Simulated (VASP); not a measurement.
# BN (P6_3/mmc) in VASP: a series of runs, part 2 of 2

VASP 6.6.1. Earlier steps stand in the parts before.

**4. Relaxation of cell and atoms, r2SCAN+rVV10**

This run uses another cell than the first one, of 8.82 Å³/atom.

Contents of POSCAR:

```
BN
1.0
    2.4988427122      0.0000000000      0.0000000000
   -1.2494213561      2.1640612688      0.0000000000
    0.0000000000      0.0000000000      6.5204103810
B N
2 2
Direct
    0.3333333333      0.6666666667      0.2500000000
    0.6666666667      0.3333333333      0.7500000000
    0.3333333333      0.6666666667      0.7500000000
    0.6666666667      0.3333333333      0.2500000000
```

Contents of INCAR.step1:

```
SYSTEM = BN
ALGO     = Normal         ! electronic algorithm
EDIFF    = 1E-4           ! SCF threshold, eV
ENCUT    = 600            ! plane-wave cutoff, eV
GGA      = PE             ! functional
ISMEAR   = 0              ! smearing method
LASPH    = .True.         ! aspherical terms in the spheres
LCHARG   = .False.        ! write CHGCAR
LREAL    = .False.        ! projectors in reciprocal space
LWAVE    = .True.         ! write WAVECAR
NELM     = 100            ! most SCF steps
PREC     = Accurate       ! precision mode
SIGMA    = 0.02           ! smearing width, eV
```

Contents of INCAR.step2:

```
SYSTEM = BN
ALGO     = Normal         ! electronic algorithm
BPARAM   = 11.95        
CPARAM   = 0.0093       
EDIFF    = 1E-7           ! SCF threshold, eV
EDIFFG   = -0.002         ! ionic threshold
ENCUT    = 600            ! plane-wave cutoff, eV
IBRION   = 2              ! ionic algorithm
ISIF     = 3              ! what is computed and relaxed
ISMEAR   = 0              ! smearing method
ISTART   = 1            
IVDW_NL  = 2            
LASPH    = .True.         ! aspherical terms in the spheres
LCHARG   = .False.        ! write CHGCAR
LMIXTAU  = .True.       
LREAL    = .False.        ! projectors in reciprocal space
LUSE_VDW = .True.       
LWAVE    = .False.        ! write WAVECAR
METAGGA  = R2SCAN         ! meta-GGA
NELM     = 100            ! most SCF steps
NSW      = 100            ! ionic steps
PREC     = Accurate       ! precision mode
SIGMA    = 0.02           ! smearing width, eV
```

Contents of KPOINTS:

```
k-points
0
Gamma
  12 12 4
  0 0 0
```

Launch:

```
$ cat potpaw_PBE.64/B/POTCAR potpaw_PBE.64/N/POTCAR > POTCAR
$ cp INCAR.step1 INCAR
$ mpirun -np 1 vasp_std > vasp.out
$ cp INCAR.step2 INCAR
$ mpirun -np 1 vasp_std > vasp.out
```

Wall time 15 min (1 thread of Intel Xeon Platinum 8488C (Sapphire Rapids), shared host); peak memory 0.28 GiB.

The run converged. Its results:

| Quantity | Value |
| --- | --- |
| Free energy | -38.2488 eV |
| Relaxed volume | 8.80 Å³/atom |
| Relaxed cell | a = 2.502 Å, b = 2.502 Å, c = 6.493 Å, α = 90.00°, β = 90.00°, γ = 120.00° |
| Space group after relaxing (to 0.1 Å) | P6_3/mmc (No. 194) |
| Energy gained by relaxing | 0.1 meV/atom |
| Ionic steps | 7 |
| Pressure after relaxing | 0.0 GPa |
| Band gap on the k mesh | 4.79 eV (least direct gap 5.19 eV) |

The path:
```tsv
step	energy change (eV)	largest force (eV/Å)	pressure (GPa)	volume (Å³)
1	0.0000	0.0000	1.00	35.26
2	0.0015	0.0000	-2.14	35.54
3	-0.0005	0.0000	-0.05	35.35
4	-0.0005	0.0000	-0.07	35.36
5	-0.0005	0.0000	-0.07	35.34
6	-0.0005	0.0000	-0.06	35.30
7	-0.0006	0.0000	-0.03	35.21
```

Final structure:
```yaml
crystal:
  lattice:
    - [2.50242, 0.00000, 0.00000]
    - [-1.25121, 2.16716, 0.00000]
    - [0.00000, 0.00000, 6.49348]
  atoms:
    - { symbol: B, position: [0.33333, 0.66667, 0.25000] }
    - { symbol: B, position: [0.66667, 0.33333, 0.75000] }
    - { symbol: N, position: [0.33333, 0.66667, 0.75000] }
    - { symbol: N, position: [0.66667, 0.33333, 0.25000] }
```

Levels at points of the mesh, in eV from the valence-band top:
```csv
k point,band 6,band 7,band 8,band 9,band 10,band 11
"(0.00, 0.00, 0.00)",-1.37,-1.32,-1.32,5.67,11.30,12.28
"(0.50, 0.00, 0.00)",-4.23,-1.55,-0.40,4.79,6.41,10.20
"(0.00, 0.00, 0.50)",-1.35,-1.35,-1.35,8.32,8.32,12.35
"(0.50, 0.00, 0.50)",-4.27,-0.95,-0.95,5.29,5.29,10.63
```

Caveat: the PAW data sets were made with another functional, which shifts forces and pressure a little. r2SCAN opens gaps a little over a GGA but as a rule still falls short of measured ones.

**5. Single point, r2SCAN+rVV10**

This run uses another cell than the first one, of 8.82 Å³/atom.

POSCAR is that of step 4.

Contents of INCAR.step1:

```
SYSTEM = BN
  PREC = Accurate
  ENCUT = 520
  ISMEAR = 0
  SIGMA = 0.1
  LREAL = .FALSE.
  LASPH = .TRUE.
  NELM = 100
  NBANDS = 16
  GGA = PE
  ALGO = Normal
  EDIFF = 1E-4
  LWAVE = .TRUE.
  LCHARG = .FALSE.
```

Contents of INCAR.step2:

```
SYSTEM = BN
  PREC = Accurate
  ENCUT = 520
  EDIFF = 1E-7
  ISMEAR = 0
  SIGMA = 0.1
  LREAL = .FALSE.
  LASPH = .TRUE.
  NELM = 100
  ALGO = Normal
  ISIF = 2
  LWAVE = .FALSE.
  LCHARG = .FALSE.
  METAGGA = R2SCAN
  LMIXTAU = .TRUE.
  LUSE_VDW = .TRUE.
  IVDW_NL = 2
  BPARAM = 11.95
  CPARAM = 0.0093
  NBANDS = 16
  ISTART = 1
```

Contents of KPOINTS:

```
Automatic mesh
0
G
  9 9 4
  0 0 0
```

Launch:

```
$ cat potpaw_PBE.64/B/POTCAR potpaw_PBE.64/N/POTCAR > POTCAR
$ cp INCAR.step1 INCAR
$ mpirun -np 1 vasp_std > vasp.out
$ cp INCAR.step2 INCAR
$ mpirun -np 1 vasp_std > vasp.out
```

Run time: 1.9 min. Hardware: 1 thread of Intel Xeon Platinum 8488C (Sapphire Rapids), shared host; peak memory 0.24 GiB.

Results (log left out):

```yaml
Free_energy: -38.2445 eV
Pressure: 1.0 GPa
Band_gap_on_the_k_mesh: 4.98 eV (least direct gap 5.24 eV)
```

Stress tensor (GPa, compression positive):
```
 1.60  0.00  0.00
 0.00  1.60  0.00
 0.00  0.00 -0.31
```

Levels at points of the mesh, in eV from the valence-band top:
| k point | band 6 | band 7 | band 8 | band 9 | band 10 | band 11 |
| --- | --- | --- | --- | --- | --- | --- |
| (0.00, 0.00, 0.00) | -1.34 | -1.29 | -1.29 | 5.66 | 11.29 | 12.34 |
| (0.00, 0.00, 0.50) | -1.32 | -1.32 | -1.32 | 8.29 | 8.29 | 12.42 |

Caveat: the PAW data sets were made with another functional, which shifts forces and pressure a little.

**6. Relaxation of cell and atoms, r2SCAN+rVV10**

Contents of POSCAR:

```
BN
1.0
    2.5400000000      0.0000000000      0.0000000000
   -1.2700000000      2.1997045300      0.0000000000
    0.0000000000      0.0000000000      6.5980000000
B N
2 2
Direct
    0.3333333300      0.6666666700      0.2500000000
    0.6666666700      0.3333333300      0.7500000000
    0.3333333300      0.6666666700      0.7500000000
    0.6666666700      0.3333333300      0.2500000000
```

Contents of INCAR.step1:

```
PREC = Accurate
ENCUT = 600
ISMEAR = 0
SIGMA = 0.1
LREAL = False
LASPH = True
NELM = 100
GGA = PE
ALGO = Normal
EDIFF = 1E-4
LWAVE = True
LCHARG = False
```

Contents of INCAR.step2:

```
PREC = Accurate
ENCUT = 600
EDIFF = 1E-7
ISMEAR = 0
SIGMA = 0.1
LREAL = False
LASPH = True
NELM = 100
ALGO = Normal
ISIF = 3
LWAVE = False
LCHARG = False
METAGGA = R2SCAN
LMIXTAU = True
LUSE_VDW = True
IVDW_NL = 2
BPARAM = 11.95
CPARAM = 0.0093
IBRION = 2
NSW = 100
EDIFFG = -0.05
ISTART = 1
```

Contents of KPOINTS:

```
Automatic mesh
0
Gamma
  9 9 4
```

Potentials or basis: VASP PAW PBE potentials, release 64 (B, N).

Launch:

```
$ cat potpaw_PBE.64/B/POTCAR potpaw_PBE.64/N/POTCAR > POTCAR
$ cp INCAR.step1 INCAR
$ mpirun -np 1 vasp_std > vasp.out
$ cp INCAR.step2 INCAR
$ mpirun -np 1 vasp_std > vasp.out
```

OUTCAR:

```text
PREC = Accurate
   ENCUT = 600
   EDIFF = 1E-7
   ISMEAR = 0
   LREAL = False
   LASPH = True
   NELM = 100
   ISIF = 3
   METAGGA = R2SCAN
   IVDW_NL = 2
   BPARAM = 11.95
   IBRION = 2
   NSW = 100
   EDIFFG = -0.05
   ISTART = 1

 ion  position               nearest neighbor table
   1  0.333  0.667  0.250-   4 1.47   4 1.47   4 1.47
   2  0.667  0.333  0.750-   3 1.47   3 1.47   3 1.47
   3  0.333  0.667  0.750-   2 1.47   2 1.47   2 1.47
   4  0.667  0.333  0.250-   1 1.47   1 1.47   1 1.47

  LATTYP: Found a hexagonal cell.
 ALAT       =     2.5400000000
 C/A-ratio  =     2.5976377953

  Lattice vectors:

 A1 = (   2.5400000000,   0.0000000000,   0.0000000000)
 A2 = (  -1.2700000000,   2.1997045300,   0.0000000000)
 A3 = (   0.0000000000,   0.0000000000,   6.5980000000)

Analysis of symmetry for initial positions (statically):
=====================================================================
 Subroutine PRICEL returns:
 Original cell was already a primitive cell.

 Routine SETGRP: Setting up the symmetry group for a
 hexagonal supercell.

 Subroutine GETGRP returns: Found 24 space group operations
 (whereof 12 operations were pure point group operations)
 out of a pool of 24 trial point group operations.

The static configuration has the point symmetry D_3d.
 The point group associated with its full space group is D_6h.

Analysis of symmetry for dynamics (positions and initial velocities):
=====================================================================
 Subroutine PRICEL returns:
 Original cell was already a primitive cell.

 Routine SETGRP: Setting up the symmetry group for a
 hexagonal supercell.

 Subroutine GETGRP returns: Found 24 space group operations
 (whereof 12 operations were pure point group operations)
 out of a pool of 24 trial point group operations.
[... 145 lines left out ...]
   NGX = 11   NGY = 11   NGZ = 27

--------------------------------------- Ionic step        1  -------------------------------------------

 number of electron      16.0000000 magnetization

 Free energy of the ion-electron system (eV)
  ---------------------------------------------------
  ext. energy  EPLUGINS =         0.00000000
  ---------------------------------------------------
  free energy    TOTEN  =       -38.19531676 eV

  energy without entropy =      -38.19531676  energy(sigma->0) =      -38.19531676

------------------------ aborting loop because EDIFF is reached ----------------------------------------

  FORCE on cell =-STRESS in cart. coord.  units (eV):
  Direction    XX          YY          ZZ          XY          YZ          ZX
  --------------------------------------------------------------------------------------
  -------------------------------------------------------------------------------------
  Total       -3.5948107     -3.5948107     -0.1380829      0.0000000      0.0000000      0.0000000
  in kB     -156.2342444   -156.2342450     -6.0012256      0.0000000      0.0000000      0.0000000
  external PRESSURE =    -106.1565717 kB  Pullay stress =       0.0000000 kB
[... 63 lines left out ...]
--------------------------------------- Ionic step        3  -------------------------------------------

 number of electron      15.9999998 magnetization

 Free energy of the ion-electron system (eV)
  ---------------------------------------------------
  ext. energy  EPLUGINS =         0.00000000
  ---------------------------------------------------
  free energy    TOTEN  =       -38.24980862 eV

  energy without entropy =      -38.24980862  energy(sigma->0) =      -38.24980862

 E-fermi :   2.5553     XC(G=0): -10.8605

 val. band max:        2.0613060073   @ k =   0.3333   0.3333   0.5000
 cond. band min:       7.0371382518   @ k =   0.4444   0.1111   0.0000
 fundamental gap:      4.9758322446
 Fermi energy:         2.5553362779

 k-point     1 :       0.0000    0.0000    0.0000
  band No.  band energies     occupation
      1     -16.7432      2.00000
      2     -16.4333      2.00000
      3      -4.3747      2.00000
      4      -2.0834      2.00000
      5       0.7144      2.00000
      6       0.7144      2.00000
      7       0.7567      2.00000
      8       0.7567      2.00000
      9       7.6328      0.00000
     10      13.1651      0.00000
     11      14.3613      0.00000
     12      14.3613      0.00000
[... 331 lines left out ...]
 k-point    24 :       0.3333    0.3333    0.2500
  band No.  band energies     occupation
      1     -12.8131      2.00000
      2     -12.8131      2.00000
      3      -6.1546      2.00000
      4      -6.0299      2.00000
      5      -5.3998      2.00000
      6      -5.3998      2.00000
      7       2.0184      2.00000
      8       2.0184      2.00000
      9       7.5212      0.00000
     10       7.5212      0.00000
     11      13.4952      0.00000
     12      15.8044      0.00000

 [... further k-points ...]

------------------------ aborting loop because EDIFF is reached ----------------------------------------

  FORCE on cell =-STRESS in cart. coord.  units (eV):
  Direction    XX          YY          ZZ          XY          YZ          ZX
  --------------------------------------------------------------------------------------
  -------------------------------------------------------------------------------------
  Total       -0.1031561     -0.1031561     -0.1285571      0.0000000      0.0000000      0.0000000
  in kB       -4.6180526     -4.6180526     -5.7551991      0.0000000      0.0000000      0.0000000
  external PRESSURE =      -4.9971015 kB  Pullay stress =       0.0000000 kB
[... 19 lines left out ...]
  FREE ENERGIE OF THE ION-ELECTRON SYSTEM (eV)
  ---------------------------------------------------
  free  energy   TOTEN  =       -38.2498086220 eV

  energy  without entropy=      -38.2498086220  energy(sigma->0) =      -38.24980862

 reached required accuracy - stopping structural energy minimisation
```

It took 5.3 min on 1 thread of Intel Xeon Platinum 8488C (Sapphire Rapids), shared host; peak memory 0.26 GiB.

What came out:

```
Free energy                           : -38.2498 eV
Relaxed volume                        : 8.95 Å³/atom
Relaxed cell                          : a = 2.503 Å, b = 2.503 Å, c = 6.594 Å, α = 90.00°, β = 90.00°, γ = 120.00°
Space group after relaxing (to 0.1 Å) : P6_3/mmc (No. 194)
Energy gained by relaxing             : 13.6 meV/atom
Ionic steps                           : 3
Pressure after relaxing               : -0.5 GPa
Band gap on the k mesh                : 4.98 eV (least direct gap 5.26 eV)
```

Step by step:
| step | energy change (eV) | largest force (eV/Å) | pressure (GPa) | volume (Å³) |
| --- | --- | --- | --- | --- |
| 1 | 0.0000 | 0.0000 | -10.62 | 36.86 |
| 2 | 0.1702 | 0.0000 | 24.65 | 33.68 |
| 3 | -0.0545 | 0.0000 | -0.50 | 35.79 |

Final structure:
```xyz
4
Lattice="2.5034 0.0000 0.0000 -1.2517 2.1680 0.0000 0.0000 0.0000 6.5943" Properties=species:S:1:pos:R:3 pbc="T T T"
B     0.0000    1.4453    1.6486
B     1.2517    0.7227    4.9458
N     0.0000    1.4453    4.9458
N     1.2517    0.7227    1.6486
```

Levels at points of the mesh, in eV from the valence-band top:
| k point | band 5 | band 6 | band 7 | band 8 | band 9 | band 10 | band 11 | band 12 |
| --- | --- | --- | --- | --- | --- | --- | --- | --- |
| (0.00, 0.00, 0.00) | -1.35 | -1.35 | -1.30 | -1.30 | 5.57 | 11.10 | 12.30 | 12.30 |
| (0.00, 0.00, 0.50) | -1.33 | -1.33 | -1.33 | -1.33 | 8.13 | 8.13 | 12.37 | 12.37 |

Caveat: the PAW data sets were made with another functional, which shifts forces and pressure a little.

**7. The runs side by side**

| task | cell | k mesh | cutoff (eV) | smearing | gap on the mesh (eV) | pressure (GPa) | relaxed volume (Å³/atom) |
| --- | --- | --- | --- | --- | --- | --- | --- |
| single point | a = 2.540, b = 2.540, c = 6.598 Å, angles 90.0, 90.0, 120.0°, 4 atoms | 9 × 9 × 4 | 660 | gaussian 0.1 eV | 4.89 | -10.6 | - |
| single point | a = 2.500, b = 2.500, c = 6.525 Å, angles 90.0, 90.0, 120.0°, 4 atoms | 12 × 12 × 4 | 520 | gaussian 0.02 eV | 4.81 | 0.7 | - |
| relaxation of cell and atoms | relaxed from a = 2.499, b = 2.499, c = 6.520 Å, angles 90.0, 90.0, 120.0°, 4 atoms | 12 × 12 × 4 | 600 | gaussian 0.02 eV | 4.79 | 0.0 | 8.80 |
| single point | a = 2.499, b = 2.499, c = 6.520 Å, angles 90.0, 90.0, 120.0°, 4 atoms | 9 × 9 × 4 | 520 | gaussian 0.1 eV | 4.98 | 1.0 | - |
| relaxation of cell and atoms | relaxed from a = 2.540, b = 2.540, c = 6.598 Å, angles 90.0, 90.0, 120.0°, 4 atoms | 9 × 9 × 4 | 600 | gaussian 0.1 eV | 4.98 | -0.5 | 8.95 |

Alike in all rows: level r2SCAN+rVV10; potentials or basis VASP PAW PBE potentials, release 64 (B, N); no spin polarisation.

Caveats: the PAW data sets were made with another functional, which shifts forces and pressure a little; the stress differs along the axes, from -16 to -1 GPa (at least some runs).

Absolute energies hang on the potentials; compare differences alone.
